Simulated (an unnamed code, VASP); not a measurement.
# CeNi: VASP beside the unnamed code

```
Ce Ni
1.0
     0.00000    2.59699    2.59699
     2.59699    0.00000    2.59699
     2.59699    2.59699    0.00000
Ce Ni
1 1
Direct
  0.00000 0.00000 0.00000
  0.50000 0.50000 0.50000
```

Alike in both runs: task relaxation of cell and atoms; functional r2SCAN; k mesh 6 × 6 × 6; occupations methfessel-paxton of order 1, width 0.05 eV; no spin polarisation.

```csv
,VASP,unnamed code
version,VASP 6.6.1,unnamed code
potentials or method,"VASP PAW PBE potentials, release 64 (Ce, Ni)",PAW plane waves
plane-wave cutoff (eV),800,500
valence electrons in the cell,22,30
```

```tsv
	VASP	unnamed code	unnamed code less VASP
gap on the k mesh at the Fermi level, each at its own relaxed structure (eV)	none	none	-
relaxed volume (Å³/atom)	21.41	21.33	-0.076
relaxed length of the cell vector where the two differ most in proportion (Å)	3.927	3.922	-0.0046
```

VASP's potentials were made for PBE, not for r2SCAN. A gap of «none» marks a metal or a gap that the smearing closes. VASP's potentials hold 22 valence electrons a cell and the unnamed code's 30, so a difference there can come from the potentials and not from the codes.

Neither program's run includes spin-orbit coupling. Noted on VASP's run: the volume moved by over 15 %.

Time and hardware:

- unnamed code: 16 s of wall time on 1 thread of an Intel Xeon 6975P-C (Granite Rapids), started by `dft run input.yaml --threads 1 --pin off --max-ram 2560MiB --backend cpu --events-out ev --progress --plain --runs-dir out`.

Each time is that of a single run on a host shared with other jobs, which can slow it. The unnamed code's time covers its whole relaxation, of 8 steps. The unnamed code was a development build.
